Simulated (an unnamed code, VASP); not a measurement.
## Ni: VASP beside the unnamed code

```
Ni
1.0
    -1.38610    1.38610    1.38610
     1.38610   -1.38610    1.38610
     1.38610    1.38610   -1.38610
Ni
1
Direct
  0.00000 0.00000 0.00000
```

Alike in both runs: task single point; functional PBE; k mesh 22 × 22 × 22; occupations gaussian, width 0.1 eV; collinear spin.

```csv
,VASP,unnamed code
version,VASP 6.6.1,unnamed code
potentials or method,"VASP PAW PBE potentials, release 64 (Ni)","scalar-relativistic, plane waves, PAW"
plane-wave cutoff (eV),520,420
valence electrons in the cell,10,18
```

The unnamed code gave:

| Property | Result |
| --- | --- |
| gap on the k mesh at the Fermi level (eV) | none |
| pressure (GPa) | 6.3 |
| net moment per atom (μB) | 0.54 |
| size of the moment on the site where the two differ most (μB) | 0.56 |

Problem. What did VASP give for the same quantities?

Solution. gap on the k mesh at the Fermi level (eV): none; pressure (GPa): 6.1; net moment per atom (μB): 0.53; size of the moment on the site where the two differ most (μB): 0.53.

Site moments also hang on the region over which each program counts them. A gap of «none» marks a metal or a gap that the smearing closes. With one functional, cell and mesh, what is left measures potentials, basis and numerics. VASP's potentials hold 10 valence electrons a cell and the unnamed code's 18, so a difference there can come from the potentials and not from the codes.

Cost of the runs:

- unnamed code: 10 s of wall time on 1 thread of an Arm Neoverse V2, started by `dft run input.yaml --threads 1 --pin off --max-ram 2560MiB --backend cpu --events-out ev --progress --plain --runs-dir out`.

Each run was timed once on a host shared with other jobs, which can slow it. A run may also have computed things that aren't shown. The unnamed code was a development build.
